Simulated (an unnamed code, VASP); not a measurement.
**B3N2Cl in VASP and in the unnamed code**

```xyz
6
Lattice="3.2169 0.0000 0.0000 0.0000 3.2169 0.0000 0.0000 0.0000 7.5714" Properties=species:S:1:pos:R:3 pbc="T T T"
B     0.0000    0.0000    2.2210
B     0.0000    0.0000    5.3504
B     1.6084    1.6084    0.0000
N     1.6084    0.0000    1.0850
N     0.0000    1.6084    6.4864
Cl    1.6084    1.6084    3.7857
```

Change from the starting cell: species swapped into the CsLi2I3 type (P-4m2, No. 115).

Alike in both runs: task relaxation of cell and atoms; functional PBE; k mesh 6 × 6 × 2; occupations gaussian, width 0.1 eV; no spin polarisation.

```csv
,VASP,unnamed code
version,VASP 6.6.1,unnamed code
potentials or method,"VASP PAW PBE potentials, release 64 (B, N, Cl), cutoff 600 eV","scalar-relativistic, plane waves, PAW"
valence electrons in the cell,26,26
```

The unnamed code gave:

```
gap on the k mesh at the Fermi level, each at its own relaxed structure (eV) : none
relaxed volume (Å³/atom)                                                     : 7.92
relaxed cell length with the largest relative difference (Å)                 : 6.901
```

Problem. What did VASP give for the same quantities?

Solution. gap on the k mesh at the Fermi level, each at its own relaxed structure (eV): none; relaxed volume (Å³/atom): 7.92; relaxed cell length with the largest relative difference (Å): 6.890.

A gap of «none» marks a metal or a gap that the smearing closes.

The k mesh is coarse, so the values compare programs but aren't converged. Noted on VASP's run: the volume moved by over 15 %.

How long it took:

- unnamed code: 79 s of wall time on 1 thread of an Intel Xeon at 2.5 GHz (Skylake/Cascade Lake), started by `dft run input.yaml --threads 1 --pin off --max-ram 2560MiB --backend cpu --events-out ev --progress --plain --runs-dir out`.

Each time is that of a single run on a host shared with other jobs, which can slow it. The unnamed code's time covers its whole relaxation, of 12 steps. The unnamed code was a development build.
